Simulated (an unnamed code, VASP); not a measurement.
## One calculation of MgSe, two programs

```
Mg Se
1.0
    -0.02731    2.97646    3.00377
     2.97646   -0.02731    3.00377
     2.94915    2.94915    0.00000
Mg Se
1 1
Cartesian
  0.0000 0.0000 -0.0097
  1.4746 1.4746 1.5115
```

Alike in both runs: task single point; functional r2SCAN; k mesh 6 × 6 × 6; no spin polarisation.

|  | VASP | unnamed code |
| --- | --- | --- |
| version | VASP 6.6.1 | unnamed code |
| potentials or method | VASP PAW PBE potentials, release 64 (Mg, Se) | scalar-relativistic, plane waves, PAW |
| plane-wave cutoff (eV) | 660 | 500 |
| occupations | gaussian, width 0.01 eV | fixed |
| valence electrons in the cell | 8 | 26 |

VASP gave:

* gap on the k mesh at the Fermi level (eV): 3.19
* least direct gap on the mesh (eV): 3.19

**Question.** What did the unnamed code give for the same quantities?

**Answer.** gap on the k mesh at the Fermi level (eV): 3.21; least direct gap on the mesh (eV): 3.21.

VASP's potentials were made for PBE, not for r2SCAN. VASP's potentials hold 8 valence electrons a cell and the unnamed code's 26, so a difference there can come from the potentials and not from the codes.

Run times:

|  | VASP | unnamed code |
| --- | --- | --- |
| wall time | not given | 4.4 s |
| run on | 1 core | 3 threads |
| processor | Intel Xeon 8259CL | Intel Xeon at 2.3 GHz |
| launch command | `mpirun -np 1 vasp_std > vasp.out` | `dft run input.yaml --threads 3 --pin off --max-ram 6144MiB --backend cpu --events-out ev --progress --plain --runs-dir out` |

Each run was timed once on a host shared with other jobs, which can slow it. A time includes anything else that the run computed. The unnamed code was a development build.
